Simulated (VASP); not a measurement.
# Si6Ge (Amm2) in VASP: relaxation of cell and atoms with PBE

Aim: the relaxation of cell and atoms of Si6Ge with PBE.

Program: VASP 6.6.1. These are calculated values, not measurements. Logs are shortened: lines on timing, memory, paths and dates and some standing lists are left out, and cuts for length are marked.

**1. The cell of the first run**

Symmetry: Amm2, No. 38, orthorhombic system. Conventional cell: a = 4.488 Å, b = 5.476 Å, c = 11.227 Å, α = 90.00°, β = 90.00°, γ = 90.00°. Within 3.2 Å of Si (site symmetry m) lie 5 Si at 2.39 to 3.09 Å and 1 Ge at 2.62 Å. Si (site symmetry mm2) has 4 Si at 2.39 to 2.47 Å and 2 Ge at 3.21 Å within 3.3 Å. Si (site symmetry m) has 5 Si at 2.34 to 3.13 Å and 2 Ge at 2.78 Å within 3.2 Å. Si (site symmetry mm2) has 4 Si at 2.38 to 2.47 Å within 3.1 Å. Ge (site symmetry mm2) has 14 Si at 2.62 to 3.69 Å within 3.7 Å.

**2. Relaxation of cell and atoms, PBE**

INCAR reads:

```
SYSTEM = Si6Ge
PREC = Accurate
ENCUT = 500
EDIFF = 1E-7
ISMEAR = 0
SIGMA = 0.1
LREAL = .False.
LASPH = .True.
NELM = 120
ALGO = Normal
ISIF = 3
LWAVE = .False.
LCHARG = .False.
GGA = PE
IBRION = 2
NSW = 100
EDIFFG = -0.01
GGA_COMPAT = .False.
NELMIN = 4
```

KPOINTS reads:

```
regular mesh
0
Gamma
  8 6 6
  0 0 0
```

POSCAR reads:

```
Si6Ge
1.0
    4.4883421010      0.0000000000      0.0000000000
    0.0000000000      2.7380993170      5.6135868733
    0.0000000000     -2.7380993170      5.6135868733
Si Ge
6 1
Direct
    0.5000000000      0.4404363178      0.0043983115
    0.5000000000      0.0043983115      0.4404363178
    0.5000000000      0.5603693696      0.5603693696
    0.0000000000      0.5952202659      0.0231659138
    0.0000000000      0.0231659138      0.5952202659
    0.0000000000      0.4690163218      0.4690163218
    0.5000000000      0.9110787477      0.9110787477
```

Potentials or basis: VASP PAW PBE potentials, release 64 (Si, Ge_d).

Launch:

```console
> cat potpaw_PBE.64/Si/POTCAR potpaw_PBE.64/Ge_d/POTCAR > POTCAR
> mpirun -np 1 vasp_std > vasp.out
```

OUTCAR:

```text
SYSTEM = Si6Ge
   PREC = Accurate
   ENCUT = 500
   EDIFF = 1E-7
   ISMEAR = 0
   LREAL = .False.
   LASPH = .True.
   NELM = 120
   ISIF = 3
   GGA = PE
   IBRION = 2
   NSW = 100
   EDIFFG = -0.01
   NELMIN = 4

 ion  position               nearest neighbor table
   1  0.500  0.440  0.004-   3 2.39   2 2.39   4 2.47   4 2.47   7 2.62   2 3.09
   2  0.500  0.004  0.440-   3 2.39   1 2.39   5 2.47   5 2.47   7 2.62   1 3.09
   3  0.500  0.560  0.560-   1 2.39   2 2.39   6 2.47   6 2.47
   4  0.000  0.595  0.023-   5 2.34   6 2.38   1 2.47   1 2.47   7 2.78   7 2.78   5 3.13
   5  0.000  0.023  0.595-   4 2.34   6 2.38   2 2.47   2 2.47   7 2.78   7 2.78   4 3.13
   6  0.000  0.469  0.469-   4 2.38   5 2.38   3 2.47   3 2.47
   7  0.500  0.911  0.911-   1 2.62   2 2.62   4 2.78   5 2.78   4 2.78   5 2.78

  LATTYP: Found a base centered orthorhombic cell.
 ALAT       =     5.4761986340
 B/A-ratio  =     2.0501764996
 C/A-ratio  =     0.8196090757

  Lattice vectors:

 A1 = (   0.0000000000,   2.7380993170,  -5.6135868733)
 A2 = (   0.0000000000,   2.7380993170,   5.6135868733)
 A3 = (   4.4883421010,   0.0000000000,   0.0000000000)

Analysis of symmetry for initial positions (statically):
=====================================================================
 Subroutine PRICEL returns:
 Original cell was already a primitive cell.

 Routine SETGRP: Setting up the symmetry group for a
 base centered orthorhombic supercell.

 Subroutine GETGRP returns: Found  4 space group operations
 (whereof  4 operations were pure point group operations)
 out of a pool of  8 trial point group operations.

The static configuration has the point symmetry C_2v.

Analysis of symmetry for dynamics (positions and initial velocities):
=====================================================================
 Subroutine PRICEL returns:
 Original cell was already a primitive cell.

 Routine SETGRP: Setting up the symmetry group for a
 base centered orthorhombic supercell.

 Subroutine GETGRP returns: Found  4 space group operations
 (whereof  4 operations were pure point group operations)
 out of a pool of  8 trial point group operations.

The dynamic configuration has the point symmetry C_2v.

 Subroutine INISYM returns: Found  4 space group operations
 (whereof  4 operations are pure point group operations),
 and found     1 'primitive' translations

----------------------------------------------------------------------------------------

                                     Primitive cell

  volume of cell :     137.9766

  direct lattice vectors                    reciprocal lattice vectors
     4.488342101  0.000000000  0.000000000     0.222799416  0.000000000  0.000000000
     0.000000000  2.738099317  5.613586873     0.000000000  0.182608424  0.089069611
     0.000000000 -2.738099317  5.613586873     0.000000000 -0.182608424  0.089069611

  length of vectors
     4.488342101  6.245762200  6.245762200     0.222799416  0.203172912  0.203172912

  position of ions in fractional coordinates (direct lattice)
     0.500000000  0.440436318  0.004398311
     0.500000000  0.004398311  0.440436318
     0.500000000  0.560369370  0.560369370
     0.000000000  0.595220266  0.023165914
     0.000000000  0.023165914  0.595220266
     0.000000000  0.469016322  0.469016322
     0.500000000  0.911078748  0.911078748

  ion indices of the primitive-cell ions
   primitive index   ion index
                 1           1
                 2           2
                 3           3
                 4           4
                 5           5
                 6           6
                 7           7

----------------------------------------------------------------------------------------

 KPOINTS: regular mesh

Automatic generation of k-mesh.
 Grid dimensions read from file:
 generate k-points for:    8    6    6

 Generating k-lattice:

  Cartesian coordinates                     Fractional coordinates (reciprocal lattice)
     0.027849927  0.000000000  0.000000000     0.125000000  0.000000000  0.000000000
     0.000000000  0.030434737  0.014844935     0.000000000  0.166666667 -0.000000000
     0.000000000 -0.030434737  0.014844935     0.000000000 -0.000000000  0.166666667

  Length of vectors
     0.027849927  0.033862152  0.033862152

  Shift w.r.t. Gamma in fractional coordinates (k-lattice)
     0.000000000  0.000000000  0.000000000

 Subroutine IBZKPT returns following result:
 ===========================================

 Found     65 irreducible k-points:

 Following reciprocal coordinates:
            Coordinates               Weight
  0.000000  0.000000  0.000000      1.000000
  0.125000  0.000000  0.000000      2.000000
  0.250000  0.000000  0.000000      2.000000
  0.375000  0.000000  0.000000      2.000000
  0.500000  0.000000  0.000000      1.000000
  0.000000  0.166667 -0.000000      4.000000
[... 16 lines left out ...]
  0.250000  0.166667  0.166667      4.000000
  0.375000  0.166667  0.166667      4.000000
 [... further k-points ...]
   k-points           NKPTS =     65   k-points in BZ     NKDIM =     65   number of bands    NBANDS=     23
   number of dos      NEDOS =    301   number of ions     NIONS =      7
   total plane-waves  NPLWV =  82944
   dimension x,y,z NGX =    36 NGY =   48 NGZ =   48
   dimension x,y,z NGXF=    72 NGYF=   96 NGZF=   96
   ions per type =               6   1
   NGX,Y,Z   is equivalent  to a cutoff of  13.33, 12.78, 12.78 a.u.
   NGXF,Y,Z  is equivalent  to a cutoff of  26.67, 25.55, 25.55 a.u.
 SYSTEM =  Si6Ge
   PREC   = accura    normal or accurate (medium, high low for compatibility)
   ISTART =      0    job   : 0-new  1-cont  2-samecut
   ICHARG =      2    charge: 1-file 2-atom 10-const
   ISPIN  =      1    spin polarized calculation?
   LNONCOLLINEAR =      F non collinear calculations
   LSORBIT =      F    spin-orbit coupling
   LASPH  =      T    aspherical Exc in radial PAW
   ENCUT  =  500.0 eV  36.75 Ry    6.06 a.u.   8.18 11.39 11.39*2*pi/ulx,y,z
   NELM   =    120;   NELMIN=  4; NELMDL= -5     # of ELM steps
   EDIFF  = 0.1E-06   stopping-criterion for ELM
   LREAL  =      F    real-space projection
   EDIFFG = -.1E-01   stopping-criterion for IOM
   NSW    =    100    number of steps for IOM
   IBRION =      2    ionic relax: 0-MD 1-quasi-New 2-CG
   NFREE  =      1    steps in history (QN), initial steepest desc. (CG)
   ISIF   =      3    stress and relaxation
   ISYM   =      2    0-nonsym 1-usesym 2-fastsym
   POTIM  = 0.5000    time-step for ionic-motion
   TEBEG  =    0.0;   TEEND  =   0.0 temperature during run
   PSTRESS=    0.0 pullay stress
   NELECT =      38.0000    total number of electrons
   NUPDOWN=      -1.0000    fix difference up-down
   EMIN   =  10.00;   EMAX   =-10.00  energy-range for DOS
   EFERMI =   0.00;   METHOD = LEGACY
   ISMEAR =     0;   SIGMA  =   0.10  broadening in eV -4-tet -1-fermi 0-gaus
   EFERMI_NEDOS =   21; number of points for ismear=-14 and -15
   IALGO  =     38    algorithm
   IMIX   =      4    mixing-type and parameters
     AMIX     =   0.40;   BMIX     =  1.00
     AMIX_MAG =   1.60;   BMIX_MAG =  1.00
  volume/ion in A,a.u.               =      19.71       133.02
  Fermi-wavevector in a.u.,A,eV,Ry     =   1.065126  2.012796 15.435709  1.134493
  Thomas-Fermi vector in A             =   2.200667
   LORBIT       =      0    0 simple, 1 ext, 2 COOP (PROOUT), +10 PAW based schemes
   GGA     = PE    functional components
   LHFCALC =     F    Hartree Fock is set to
   AEXX    =    0.0000 exact exchange contribution
   IVDW    =     0    specifies the selected vdW correction
   LEPSILON=     F    determine dielectric tensor
   LRPA    =     F    only Hartree local field effects (RPA)
 conjugate gradient relaxation of ions
 non-spin polarized calculation
 Gauss-broadening in eV      SIGMA  =   0.10
  energy-cutoff  :      500.00
  volume of cell :      137.98
 maximum number of plane-waves:      3524
 NGX is ok and might be reduce to    36

--------------------------------------- Ionic step        1  -------------------------------------------

 number of electron      37.9999993 magnetization

 Free energy of the ion-electron system (eV)
  ---------------------------------------------------
  ext. energy  EPLUGINS =         0.00000000
  ---------------------------------------------------
  free energy    TOTEN  =       -34.83943573 eV

  energy without entropy =      -34.83268036  energy(sigma->0) =      -34.83605805

------------------------ aborting loop because EDIFF is reached ----------------------------------------

  FORCE on cell =-STRESS in cart. coord.  units (eV):
  Direction    XX          YY          ZZ          XY          YZ          ZX
  --------------------------------------------------------------------------------------
  -------------------------------------------------------------------------------------
  Total       -2.3342549      1.2335810      0.7978649      0.0000000      0.0000000      0.0000000
  in kB      -27.1052413     14.3242749      9.2647637      0.0000000      0.0000000      0.0000000
  external PRESSURE =      -1.1720676 kB  Pullay stress =       0.0000000 kB
[... 104 lines left out ...]
  FREE ENERGIE OF THE ION-ELECTRON SYSTEM (eV)
  ---------------------------------------------------
  free  energy   TOTEN  =       -34.8786977910 eV

  energy  without entropy=      -34.8736353935  energy(sigma->0) =      -34.87616659

[... ionic steps 4 to 12 ...]

--------------------------------------- Ionic step       13  -------------------------------------------

 number of electron      38.0000009 magnetization

------------------------ aborting loop because EDIFF is reached ----------------------------------------

  FORCE on cell =-STRESS in cart. coord.  units (eV):
  Direction    XX          YY          ZZ          XY          YZ          ZX
  --------------------------------------------------------------------------------------
  -------------------------------------------------------------------------------------
  Total       -0.0961292     -0.0416059     -0.0689541      0.0000000      0.0000000      0.0000000
  in kB       -1.1254277     -0.4870992     -0.8072767      0.0000000      0.0000000      0.0000000
  external PRESSURE =      -0.8066012 kB  Pullay stress =       0.0000000 kB
[... 67 lines left out ...]
  energy  without entropy=      -34.8843058362  energy(sigma->0) =      -34.88901160

--------------------------------------- Ionic step       15  -------------------------------------------

 number of electron      38.0000008 magnetization

 Free energy of the ion-electron system (eV)
  ---------------------------------------------------
  ext. energy  EPLUGINS =         0.00000000
  ---------------------------------------------------
  free energy    TOTEN  =       -34.89375938 eV

  energy without entropy =      -34.88447989  energy(sigma->0) =      -34.88911963

 E-fermi :   6.4934     XC(G=0):  -9.7629

 val. band max:        6.4860468810   @ k =   0.2500  -0.3333   0.1667
 cond. band min:       6.5056320629   @ k =   0.5000   0.3333   0.3333
 fundamental gap:      0.0195851819
 Fermi energy:         6.4934320185

 k-point     1 :       0.0000    0.0000    0.0000
  band No.  band energies     occupation
      1     -18.3673      2.00000
      2     -18.3654      2.00000
      3     -18.3586      2.00000
      4     -18.3553      2.00000
      5     -18.3495      2.00000
      6      -6.5057      2.00000
[... 613 lines left out ...]
     22       8.6257      0.00000
     23       9.6165      0.00000

 [... further k-points ...]

------------------------ aborting loop because EDIFF is reached ----------------------------------------

  FORCE on cell =-STRESS in cart. coord.  units (eV):
  Direction    XX          YY          ZZ          XY          YZ          ZX
  --------------------------------------------------------------------------------------
  -------------------------------------------------------------------------------------
  Total       -0.0056646      0.0366524      0.0337255      0.0000000      0.0000000      0.0000000
  in kB       -0.0664262      0.4298090      0.3954872      0.0000000      0.0000000      0.0000000
  external PRESSURE =       0.2529567 kB  Pullay stress =       0.0000000 kB
[... 22 lines left out ...]
  FREE ENERGIE OF THE ION-ELECTRON SYSTEM (eV)
  ---------------------------------------------------
  free  energy   TOTEN  =       -34.8937593758 eV

  energy  without entropy=      -34.8844798875  energy(sigma->0) =      -34.88911963

 reached required accuracy - stopping structural energy minimisation
```

Wall time 32 min (1 thread of Oxide Virtual Turin-like, shared host); peak memory 0.37 GiB.

Results:

```
Free energy                           : -34.8938 eV
Relaxed volume                        : 19.52 Å³/atom
Relaxed cell                          : a = 4.379 Å, b = 6.277 Å, c = 6.277 Å, α = 52.35°, β = 90.00°, γ = 90.00°
Space group after relaxing (to 0.1 Å) : Amm2 (No. 38)
Energy gained by relaxing             : 7.8 meV/atom
Ionic steps                           : 15
Pressure after relaxing               : 0.0 GPa
Largest force after relaxing          : 0.009 eV/Å
Band gap on the k mesh                : zero (bands 19 and 20 overlap by 1.58 eV)
```

Forces on the atoms (eV/Å):
```
Si   0.000 -0.004 -0.009
Si   0.000  0.004 -0.009
Si   0.000  0.000  0.006
Si   0.000 -0.006  0.007
Si   0.000  0.006  0.007
Si   0.000  0.000 -0.008
Ge   0.000  0.000  0.005
```

Step by step:
| step | energy change (eV) | largest force (eV/Å) | pressure (GPa) | volume (Å³) |
| --- | --- | --- | --- | --- |
| 1 | 0.0000 | 0.4068 | -0.12 | 137.98 |
| 2 | -0.0392 | 0.2370 | -0.17 | 137.66 |
| 3 | -0.0393 | 0.2315 | -0.17 | 137.65 |
| 4 | -0.0491 | 0.1326 | 0.07 | 137.17 |
| 5 | -0.0503 | 0.0967 | 0.21 | 136.92 |
| 6 | -0.0522 | 0.0537 | -0.10 | 137.35 |
| 7 | -0.0523 | 0.0632 | -0.18 | 137.46 |
| 8 | -0.0532 | 0.0510 | -0.03 | 137.16 |
| 9 | -0.0534 | 0.0578 | 0.08 | 136.91 |
| 10 | -0.0539 | 0.0352 | -0.01 | 136.97 |
| 11 | -0.0539 | 0.0409 | -0.03 | 136.97 |
| 12 | -0.0542 | 0.0162 | -0.05 | 136.91 |
| 13 | -0.0542 | 0.0208 | -0.08 | 136.85 |
| 14 | -0.0543 | 0.0162 | 0.10 | 136.47 |
| 15 | -0.0543 | 0.0094 | 0.03 | 136.63 |

Final structure:
```
CELL_PARAMETERS angstrom
4.37926 0.00000 0.00000
0.00000 2.76913 5.63330
0.00000 -2.76913 5.63330
ATOMIC_POSITIONS crystal
Si 0.50000 0.43364 0.00430
Si 0.50000 0.00430 0.43364
Si 0.50000 0.56002 0.56002
Si 0.00000 0.59629 0.02323
Si 0.00000 0.02323 0.59629
Si 0.00000 0.46696 0.46696
Ge 0.50000 0.91924 0.91924
```

Levels at points of the mesh, in eV from the Fermi level:
| k point | band 15 | band 16 | band 17 | band 18 | band 19 | band 20 | band 21 | band 22 | band 23 |
| --- | --- | --- | --- | --- | --- | --- | --- | --- | --- |
| (0.00, 0.00, 0.00) | -2.31 | -1.75 | -1.70 | -0.60 | -0.58 | -0.35 | -0.30 | 0.14 | 1.89 |
| (0.50, 0.00, 0.00) | -4.43 | -3.92 | -3.54 | -2.55 | 0.06 | 2.67 | 2.98 | 3.30 | 4.08 |
| (0.00, 0.50, 0.00) | -2.70 | -2.46 | -2.26 | -2.03 | -1.10 | -0.16 | 0.29 | 0.41 | 1.51 |
| (0.50, 0.50, 0.00) | -2.84 | -2.33 | -1.71 | -1.64 | 0.47 | 0.81 | 1.31 | 1.85 | 2.60 |
| (0.00, 0.50, 0.50) | -3.38 | -2.73 | -2.12 | -1.78 | -1.18 | -0.16 | -0.05 | 0.57 | 1.17 |
| (0.50, 0.50, 0.50) | -2.37 | -2.20 | -2.00 | -1.78 | -0.91 | 0.10 | 0.38 | 1.13 | 1.81 |
